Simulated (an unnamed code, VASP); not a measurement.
GeSb4Se in VASP and in the unnamed code

```
Ge Sb Se
1.0
     0.00000    4.36703    4.36703
     4.36703    0.00000    4.36703
     4.36703    4.36703    0.00000
Ge Sb Se
1 4 1
Cartesian
  0.0000 0.0000 0.0000
  3.2844 5.4496 5.4496
  3.2844 3.2844 3.2844
  5.4496 5.4496 3.2844
  5.4496 3.2844 5.4496
  6.5505 6.5505 6.5505
```

Change from the starting cell: species swapped into the SmCu4Ag type (F-43m, No. 216).

Alike in both runs: functional PBE; k mesh 4 × 4 × 4; occupations gaussian, width 0.1 eV; no spin polarisation.

The unnamed code relaxed the structure, and its values are those at the end. VASP's run is a single point on that final structure, the one shown.

```csv
,VASP,unnamed code
version,VASP 6.6.1,unnamed code
potentials or method,"VASP PAW PBE potentials, release 64 (Ge_d, Sb, Se)","scalar-relativistic, plane waves, PAW"
plane-wave cutoff (eV),520,420
valence electrons in the cell,40,90
```

```tsv
	VASP	unnamed code	unnamed code less VASP
gap on the k mesh at the Fermi level (eV)	none	none	-
pressure (GPa)	-0.2	-0.2	+0.06
rms of the force components (eV/Å)	0.027	0.028	+0.0011
```

A gap of «none» marks a metal or a gap that the smearing closes. The functional is the same, so the differences come from potentials, cutoffs and numerics. VASP's potentials hold 40 valence electrons a cell and the unnamed code's 90, so a difference there can come from the potentials and not from the codes.

Spin-orbit coupling is off throughout.

Time and hardware:

- unnamed code: 31 s of wall time on 1 thread of an Intel Xeon at 2.7 GHz, started by `dft run input.yaml --threads 1 --pin off --max-ram 2560MiB --backend cpu --events-out ev --progress --plain --runs-dir out`.

Each run was timed once on a host shared with other jobs, which can slow it. The unnamed code's time covers its whole relaxation, of 4 steps. The unnamed code was a development build. These times show the scale of the cost.
